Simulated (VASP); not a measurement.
Rh: electric field gradients with LDA

Rh:

```xyz
1
Lattice="0.0380 1.9206 1.9206 1.9206 0.0380 1.9206 1.9206 1.9206 0.0380" Properties=species:S:1:pos:R:3 pbc="T T T"
Rh    0.0000    0.0000    0.0000
```

This cell differs from its parent crystal: equal xy, yz and zx shear strains of +2 %.

* Program: VASP 6.6.1
* Task: electric field gradients
* Functional: LDA
* Potentials or basis: VASP PAW LDA potentials, release 64 (Rh_pv)
* Cutoff: 400 eV
* k mesh: 16 × 16 × 16
* Occupations: fermi-dirac, width 0.03 eV
* Spin: no spin polarisation
* Dipole correction: no
* Further INCAR settings: ALGO = Normal; EDIFF = 1e-08; NBANDS = 14

- Pressure: -11.2 GPa
- Band gap on the k mesh: zero (an odd number of electrons rules out a gap without spin polarisation)
- Largest electric field gradient by atom: Rh +3.6 V/Å²

Stress tensor (GPa, compression positive):
```
-11.25  -3.73  -3.73
 -3.73 -11.25  -3.73
 -3.73  -3.73 -11.25
```

Levels at points of the mesh, in eV from the Fermi level:
| k point | band 5 | band 6 | band 7 | band 8 | band 9 | band 10 |
| --- | --- | --- | --- | --- | --- | --- |
| (0.00, 0.00, 0.00) | -3.34 | -2.99 | -2.99 | -0.96 | -0.96 | 15.94 |
| (0.50, 0.00, 0.00) | -3.39 | -2.96 | 0.49 | 0.73 | 0.81 | 8.75 |
| (0.50, 0.50, 0.00) | -5.98 | 0.55 | 1.00 | 1.03 | 3.21 | 12.25 |
| (0.50, 0.50, 0.50) | -3.12 | -3.12 | 0.41 | 0.53 | 0.53 | 8.14 |

Electric field gradients, principal values (V/Å²):
| atom | least | middle | greatest (by size) |
| --- | --- | --- | --- |
| 1 Rh | -1.812 | -1.812 | 3.625 |

Wall time 40 s on 1 thread of Intel(R) Xeon(R) Processor (Emerald Rapids) (shared host), peak memory 0.16 GiB.

Caveat: the cell differs from its parent crystal (equal xy, yz and zx shear strains of +2 %); the cell stands under tension; without QUAD_EFG the Cq values of the log hold for a quadrupole moment of 1 mb, not for the nuclei.
